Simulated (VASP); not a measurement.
# Li (Im-3m) in VASP: a series of runs

The runs below take Li through relaxation of cell and atoms, single point, with PBEsol.

Program: VASP 6.6.1. These are calculated values, not measurements. Logs are shortened: lines on timing, memory, paths and dates and some standing lists are left out, and cuts for length are marked.

## Step 1: The cell of the first run

Symmetry: Im-3m, No. 229, cubic system. Conventional cell: a = 3.509 Å, b = 3.509 Å, c = 3.509 Å, α = 90.00°, β = 90.00°, γ = 90.00°. Within 4.0 Å of Li (site symmetry m-3m) lie 14 Li at 3.04 to 3.51 Å.

## Step 2: Relaxation of cell and atoms, PBEsol, target pressure 30 GPa, at which the enthalpy is minimised

File INCAR:

```
  ALGO = Normal
  EDIFF = 1E-7
  EDIFFG = -0.01
  ENCUT = 750
  GGA = PS
  GGA_COMPAT = False
  IBRION = 2
  ISIF = 3
  ISMEAR = -1
  LASPH = True
  LCHARG = False
  LREAL = False
  LWAVE = False
  NELM = 120
  NELMIN = 4
  NSW = 80
  PREC = Accurate
  PSTRESS = 300.0
  SIGMA = 0.05
```

File KPOINTS:

```
k-points
0
Gamma
  10 10 10
```

File POSCAR:

```
Li
1.0
    3.0391430000      0.0000000000      0.0000000000
   -1.0130476349      2.8653315103      0.0000000000
   -1.0130476349     -1.4326656878      2.4814499170
Li
1
Direct
    0.0000000000      0.0000000000      0.0000000000
```

Potentials or basis: VASP PAW PBE potentials, release 64 (Li_sv).

On the command line:

```console
cat potpaw_PBE.64/Li_sv/POTCAR > POTCAR
mpirun -np 1 vasp_std > vasp.out
```

OUTCAR:

```text
EDIFF = 1E-7
   EDIFFG = -0.01
   ENCUT = 750
   GGA = PS
   IBRION = 2
   ISIF = 3
   ISMEAR = -1
   LASPH = True
   LREAL = False
   NELM = 120
   NELMIN = 4
   NSW = 80
   PREC = Accurate
   PSTRESS = 300.0

 ion  position               nearest neighbor table
   1  0.000  0.000  0.000-

  LATTYP: Found a body centered cubic cell.
 ALAT       =     3.5093000583

  Lattice vectors:

 A1 = (   3.0391430000,   0.0000000000,   0.0000000000)
 A2 = (  -1.0130476349,   2.8653315103,   0.0000000000)
 A3 = (  -1.0130476349,  -1.4326656878,   2.4814499170)

Analysis of symmetry for initial positions (statically):
=====================================================================
 Subroutine PRICEL returns:
 Original cell was already a primitive cell.

 Routine SETGRP: Setting up the symmetry group for a
 body centered cubic supercell.

 Subroutine GETGRP returns: Found 48 space group operations
 (whereof 48 operations were pure point group operations)
 out of a pool of 48 trial point group operations.

The static configuration has the point symmetry O_h .

Analysis of symmetry for dynamics (positions and initial velocities):
=====================================================================
 Subroutine PRICEL returns:
 Original cell was already a primitive cell.

 Routine SETGRP: Setting up the symmetry group for a
 body centered cubic supercell.

 Subroutine GETGRP returns: Found 48 space group operations
 (whereof 48 operations were pure point group operations)
 out of a pool of 48 trial point group operations.

The dynamic configuration has the point symmetry O_h .

 Subroutine INISYM returns: Found 48 space group operations
 (whereof 48 operations are pure point group operations),
 and found     1 'primitive' translations

----------------------------------------------------------------------------------------

                                     Primitive cell

  volume of cell :      21.6088

  direct lattice vectors                    reciprocal lattice vectors
     3.039143000  0.000000000  0.000000000     0.329040127  0.116333249  0.201495091
    -1.013047635  2.865331510  0.000000000     0.000000000  0.348999757  0.201495091
    -1.013047635 -1.432665688  2.481449917     0.000000000  0.000000000  0.402990201

  length of vectors
     3.039143000  3.039143000  3.039143000     0.402990201  0.402990201  0.402990201

  position of ions in fractional coordinates (direct lattice)
     0.000000000  0.000000000  0.000000000

  ion indices of the primitive-cell ions
   primitive index   ion index
                 1           1

----------------------------------------------------------------------------------------

 KPOINTS: k-points

Automatic generation of k-mesh.
 Grid dimensions read from file:
 generate k-points for:   10   10   10

 Generating k-lattice:

  Cartesian coordinates                     Fractional coordinates (reciprocal lattice)
     0.032904013  0.011633325  0.020149509     0.100000000  0.000000000  0.000000000
     0.000000000  0.034899976  0.020149509     0.000000000  0.100000000  0.000000000
     0.000000000  0.000000000  0.040299020     0.000000000  0.000000000  0.100000000

  Length of vectors
     0.040299020  0.040299020  0.040299020

  Shift w.r.t. Gamma in fractional coordinates (k-lattice)
     0.000000000  0.000000000  0.000000000

 Subroutine IBZKPT returns following result:
 ===========================================

 Found     47 irreducible k-points:

 Following reciprocal coordinates:
            Coordinates               Weight
  0.000000  0.000000  0.000000      1.000000
  0.100000  0.000000  0.000000     12.000000
  0.200000  0.000000  0.000000     12.000000
  0.300000 -0.000000  0.000000     12.000000
  0.400000 -0.000000  0.000000     12.000000
  0.500000 -0.000000  0.000000      6.000000
[... 16 lines left out ...]
  0.300000  0.300000  0.100000      8.000000
 -0.300000  0.300000  0.100000     24.000000
 [... further k-points ...]
   k-points           NKPTS =     47   k-points in BZ     NKDIM =     47   number of bands    NBANDS=      5
   number of dos      NEDOS =    301   number of ions     NIONS =      1
   total plane-waves  NPLWV =  21952
   dimension x,y,z NGX =    28 NGY =   28 NGZ =   28
   dimension x,y,z NGXF=    56 NGYF=   56 NGZF=   56
   ions per type =               1
   NGX,Y,Z   is equivalent  to a cutoff of  15.32, 15.32, 15.32 a.u.
   NGXF,Y,Z  is equivalent  to a cutoff of  30.63, 30.63, 30.63 a.u.
 SYSTEM =  unknown system
   PREC   = accura    normal or accurate (medium, high low for compatibility)
   ISTART =      0    job   : 0-new  1-cont  2-samecut
   ICHARG =      2    charge: 1-file 2-atom 10-const
   ISPIN  =      1    spin polarized calculation?
   LNONCOLLINEAR =      F non collinear calculations
   LSORBIT =      F    spin-orbit coupling
   LASPH  =      T    aspherical Exc in radial PAW
   ENCUT  =  750.0 eV  55.12 Ry    7.42 a.u.   6.79  6.79  6.79*2*pi/ulx,y,z
   NELM   =    120;   NELMIN=  4; NELMDL= -5     # of ELM steps
   EDIFF  = 0.1E-06   stopping-criterion for ELM
   LREAL  =      F    real-space projection
   EDIFFG = -.1E-01   stopping-criterion for IOM
   NSW    =     80    number of steps for IOM
   IBRION =      2    ionic relax: 0-MD 1-quasi-New 2-CG
   NFREE  =      1    steps in history (QN), initial steepest desc. (CG)
   ISIF   =      3    stress and relaxation
   ISYM   =      2    0-nonsym 1-usesym 2-fastsym
   POTIM  = 0.5000    time-step for ionic-motion
   TEBEG  =    0.0;   TEEND  =   0.0 temperature during run
   PSTRESS=  300.0 pullay stress
   NELECT =       3.0000    total number of electrons
   NUPDOWN=      -1.0000    fix difference up-down
   EMIN   =  10.00;   EMAX   =-10.00  energy-range for DOS
   EFERMI =   0.00;   METHOD = LEGACY
   ISMEAR =    -1;   SIGMA  =   0.05  broadening in eV -4-tet -1-fermi 0-gaus
   EFERMI_NEDOS =   21; number of points for ismear=-14 and -15
   IALGO  =     38    algorithm
   IMIX   =      4    mixing-type and parameters
     AMIX     =   0.40;   BMIX     =  1.00
     AMIX_MAG =   1.60;   BMIX_MAG =  1.00
  volume/ion in A,a.u.               =      21.61       145.82
  Fermi-wavevector in a.u.,A,eV,Ry     =   0.847692  1.601906  9.776897  0.718582
  Thomas-Fermi vector in A             =   1.963238
   LORBIT       =      0    0 simple, 1 ext, 2 COOP (PROOUT), +10 PAW based schemes
   GGA     = PS    functional components
   LHFCALC =     F    Hartree Fock is set to
   AEXX    =    0.0000 exact exchange contribution
   IVDW    =     0    specifies the selected vdW correction
   LEPSILON=     F    determine dielectric tensor
   LRPA    =     F    only Hartree local field effects (RPA)
 conjugate gradient relaxation of ions
 non-spin polarized calculation
  energy-cutoff  :      750.00
  volume of cell :       21.61
 maximum number of plane-waves:      1048
   NGX = 13   NGY = 13   NGZ = 13

--------------------------------------- Ionic step        1  -------------------------------------------

 number of electron       2.9999999 magnetization

 Free energy of the ion-electron system (eV)
  ---------------------------------------------------
  ext. energy  EPLUGINS =         0.00000000
  ---------------------------------------------------
  free energy    TOTEN  =        -1.95873542 eV

  energy without entropy =       -1.95240575  energy(sigma->0) =       -1.95557058

 E-fermi :   0.4778     XC(G=0):  -6.8636

 val. band max:        0.4425046009   @ k =   0.3000   0.2000   0.0000
 cond. band min:       0.5406115458   @ k =  -0.3000   0.4000   0.2000
 fundamental gap:      0.0981069450
 Fermi energy:         0.4777636242

 k-point     1 :       0.0000    0.0000    0.0000
  band No.  band energies     occupation
      1     -45.5610      2.00000
      2      -3.0267      2.00000
      3      14.4397      0.00000
      4      14.4397      0.00000
      5      14.4397      0.00000

 k-point     2 :       0.1000    0.0000    0.0000
  band No.  band energies     occupation
      1     -45.5595      2.00000
      2      -2.8425      2.00000
      3      13.2057      0.00000
      4      13.6398      0.00000
      5      14.1314      0.00000

 k-point     3 :       0.2000    0.0000    0.0000
  band No.  band energies     occupation
      1     -45.5556      2.00000
      2      -2.2870      2.00000
      3      10.3018      0.00000
      4      12.3363      0.00000
      5      13.3672      0.00000

 k-point     4 :       0.3000   -0.0000    0.0000
  band No.  band energies     occupation
      1     -45.5507      2.00000
      2      -1.3689      2.00000
      3       7.3239      0.00000
      4      11.2733      0.00000
      5      12.5609      0.00000
[... 247 lines left out ...]
 VOLUME and BASIS-vectors are now :
 -----------------------------------------------------------------------------
  energy-cutoff  :      750.00
  volume of cell :       10.28
      direct lattice vectors                 reciprocal lattice vectors
     2.372467358 -0.000000000 -0.000000000     0.421502111  0.149023495  0.258116257
    -0.790822428  2.236783685 -0.000000000     0.000000000  0.447070500  0.258116257
    -0.790822428 -1.118391790  1.937111524     0.000000000  0.000000000  0.516232539

 POSITION                                       TOTAL-FORCE (eV/Angst)
 -----------------------------------------------------------------------------------
     -1.58164      1.11839      1.93711         0.000000      0.000000     -0.000000
 -----------------------------------------------------------------------------------
    total drift:                               -0.000000      0.000000      0.000000

  FREE ENERGIE OF THE ION-ELECTRON SYSTEM (eV)
  ---------------------------------------------------
  free  energy   TOTEN  =        -1.4255660361 eV

  energy  without entropy=       -1.4185759631  energy(sigma->0) =       -1.42207100

  enthalpy is  TOTEN    =         0.4992513346 eV   P V=        1.9248173707

--------------------------------------- Ionic step        4  -------------------------------------------

 number of electron       3.0000000 magnetization

 Free energy of the ion-electron system (eV)
  ---------------------------------------------------
  ext. energy  EPLUGINS =         0.00000000
  ---------------------------------------------------
  free energy    TOTEN  =        -1.39400751 eV

  energy without entropy =       -1.38712656  energy(sigma->0) =       -1.39056704

 E-fermi :   3.2620     XC(G=0):  -8.9590

 val. band max:        3.2496837972   @ k =   0.4000   0.1000   0.0000
 cond. band min:       3.2974307503   @ k =   0.3000   0.2000   0.0000
 fundamental gap:      0.0477469531
 Fermi energy:         3.2620241103

 k-point     1 :       0.0000    0.0000    0.0000
  band No.  band energies     occupation
      1     -41.8535      2.00000
      2      -0.8574      2.00000
      3      26.7143      0.00000
      4      26.7143      0.00000
      5      26.7143      0.00000

 k-point     2 :       0.1000    0.0000    0.0000
  band No.  band energies     occupation
      1     -41.8305      2.00000
      2      -0.6544      2.00000
      3      24.6040      0.00000
      4      25.2875      0.00000
      5      26.1163      0.00000

 k-point     3 :       0.2000    0.0000    0.0000
  band No.  band energies     occupation
      1     -41.7703      2.00000
      2      -0.0307      2.00000
      3      19.7287      0.00000
      4      23.0520      0.00000
      5      24.6785      0.00000

 k-point     4 :       0.3000   -0.0000    0.0000
  band No.  band energies     occupation
      1     -41.6956      2.00000
      2       1.0259      2.00000
      3      15.0044      0.00000
      4      21.2589      0.00000
      5      23.2255      0.00000
[... 173 lines left out ...]
 VOLUME and BASIS-vectors are now :
 -----------------------------------------------------------------------------
  energy-cutoff  :      750.00
  volume of cell :       10.11
      direct lattice vectors                 reciprocal lattice vectors
     2.359133843 -0.000000000 -0.000000000     0.423884386  0.149865757  0.259575097
    -0.786377923  2.224212726 -0.000000000     0.000000000  0.449597284  0.259575097
    -0.786377923 -1.112106311  1.926224754     0.000000000  0.000000000  0.519150218

 POSITION                                       TOTAL-FORCE (eV/Angst)
 -----------------------------------------------------------------------------------
      2.35913     -0.00000     -0.00000        -0.000000      0.000000     -0.000000
 -----------------------------------------------------------------------------------
    total drift:                                0.000000      0.000000     -0.000000

  FREE ENERGIE OF THE ION-ELECTRON SYSTEM (eV)
  ---------------------------------------------------
  free  energy   TOTEN  =        -1.3940075087 eV

  energy  without entropy=       -1.3871265621  energy(sigma->0) =       -1.39056704

  enthalpy is  TOTEN    =         0.4985388820 eV   P V=        1.8925463907

 reached required accuracy - stopping structural energy minimisation
```

Wall time 19 s (1 thread of Intel Xeon 8481C, shared host); peak memory 0.15 GiB.

What came out:

- Free energy: -1.3940 eV
- Relaxed volume: 10.11 Å³/atom
- Relaxed cell: a = 2.359 Å, b = 2.359 Å, c = 2.359 Å, α = 109.47°, β = 109.47°, γ = 109.47°
- Space group after relaxing (to 0.1 Å): Im-3m (No. 229)
- Energy change on relaxing (the run minimises the enthalpy): +564.7 meV/atom
- Ionic steps: 4
- Pressure after relaxing: 30.1 GPa
- Band gap on the k mesh: zero (an odd number of electrons rules out a gap without spin polarisation)

The path:
| step | energy change (eV) | largest force (eV/Å) | pressure (GPa) | volume (Å³) |
| --- | --- | --- | --- | --- |
| 1 | 0.0000 | 0.0000 | -0.88 | 21.61 |
| 2 | 0.4141 | 0.0000 | 22.75 | 11.03 |
| 3 | 0.5332 | 0.0000 | 28.56 | 10.28 |
| 4 | 0.5647 | 0.0000 | 30.13 | 10.11 |

Final structure:
```yaml
crystal:
  lattice:
    - [2.35913, 0.00000, 0.00000]
    - [-0.78638, 2.22421, 0.00000]
    - [-0.78638, -1.11211, 1.92622]
  atoms:
    - { symbol: Li, position: [0.00000, 0.00000, 0.00000] }
```

Caveat: the cell is relaxed towards a set pressure, so the run minimises the enthalpy, not the energy; the volume moved by over 15 % at a fixed basis, so the end points are rough; the PAW data sets were made with another functional, which shifts forces and pressure a little.

(Continued in part 2 of 3.)

The gap in the log of VASP goes by the Fermi energy; the results here count the filled bands.